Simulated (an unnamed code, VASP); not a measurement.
# Zr2SbH in VASP and in the unnamed code

```
CELL_PARAMETERS angstrom
3.25773 0.00000 0.00000
-1.62886 2.82127 0.00000
0.00000 0.00000 7.70713
ATOMIC_POSITIONS crystal
Zr 0.00000 0.00000 0.80825
Zr 0.00000 0.00000 0.19175
Sb 0.66667 0.33333 0.50000
H 0.33333 0.66667 0.00000
```

Alike in both runs: functional PBE; k mesh 6 × 6 × 4; occupations gaussian, width 0.1 eV; no spin polarisation.

The unnamed code relaxed the structure, and its values are those at the end. VASP's run is a single point on that final structure, the one shown.

|  | VASP | unnamed code |
| --- | --- | --- |
| version | VASP 6.6.1 | unnamed code |
| potentials or method | VASP PAW PBE potentials, release 64 (Zr_sv, Sb, H) | scalar-relativistic, plane waves, PAW |
| plane-wave cutoff (eV) | 520 | 420 |
| valence electrons in the cell | 30 | 40 |

```tsv
	VASP	unnamed code	unnamed code less VASP
gap on the k mesh at the Fermi level (eV)	none	none	-
pressure (GPa)	0.2	0.2	+0.01
```

A gap of «none» marks a metal or a gap that the smearing closes. With one functional, cell and mesh, what is left measures potentials, basis and numerics. VASP's potentials hold 30 valence electrons a cell and the unnamed code's 40, so a difference there can come from the potentials and not from the codes.

The k mesh is coarse, so the values compare programs but aren't converged. Spin-orbit coupling is off throughout.

Time and hardware:

- unnamed code: 52 s of wall time on 1 thread of an Arm Neoverse V2, started by `dft run input.yaml --threads 1 --pin off --max-ram 2048MiB --backend cpu --events-out ev --progress --plain --runs-dir out`.

Each run was timed once on a shared host, so it is rough. The unnamed code's time covers its whole relaxation, of 13 steps. The unnamed code was a development build. These times show the scale of the cost.
